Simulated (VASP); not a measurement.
Runs of VASP 6.6.1 on VN2. The structure is that of space group I4/mcm (No. 140), or close to it. The cells are those of the table. 

| cell | gap on the mesh (eV) | pressure (GPa) | largest force (eV/Å) |
| --- | --- | --- | --- |
| a = 4.022 Å, angles 121.9, 121.9, 86.7°, 6 atoms | none | (b) | 2.31 |
| a = 3.920 Å, angles 116.5, 116.5, 96.2°, 6 atoms | none | 5.9 | 0.64 |
| a = 3.874 Å, angles 107.4, 107.4, 113.8°, 6 atoms | none | (a) | 0.51 |
| a = 3.901 Å, angles 115.0, 115.0, 98.9°, 6 atoms | none | 3.0 | 0.32 |
| a = 3.878 Å, angles 112.3, 112.3, 103.9°, 6 atoms | none | -0.3 | 0.07 |

Alike in all rows: task single point; level PBEsol; potentials or basis VASP PAW PBE potentials, release 64 (V_sv, N); no spin polarisation; k mesh 18 × 18 × 18; cutoff (eV) 520; smearing gaussian 0.15 eV.

**Question.** Fill in the values left out.

**Answer.** (a) 5.5; (b) 23.4.

Caveats: the PAW data sets were made with another functional, which shifts forces and pressure a little; the run has no spin polarisation; the stress differs along the axes, from -67 to 69 GPa (at least some runs); the stress differs along the axes, from -25 to 21 GPa (at least some runs); the stress differs along the axes, from -51 to 118 GPa (at least some runs); the stress differs along the axes, from -12 to 11 GPa (at least some runs); the stress differs along the axes, from -8 to 16 GPa (at least some runs).

A gap of «none» marks levels without a gap at the run's occupations.

Run times: 5 timed runs behind this (PBEsol single point; inputs of 6 atoms) took 5 to 14 min of wall time each (median 12 min), on one MPI rank of Intel Xeon 6975P-C (Granite Rapids) or Intel Xeon 8259CL. Launch command: `mpirun -np 1 vasp_std > vasp.out`. The hosts were shared with other jobs, which can slow a run.
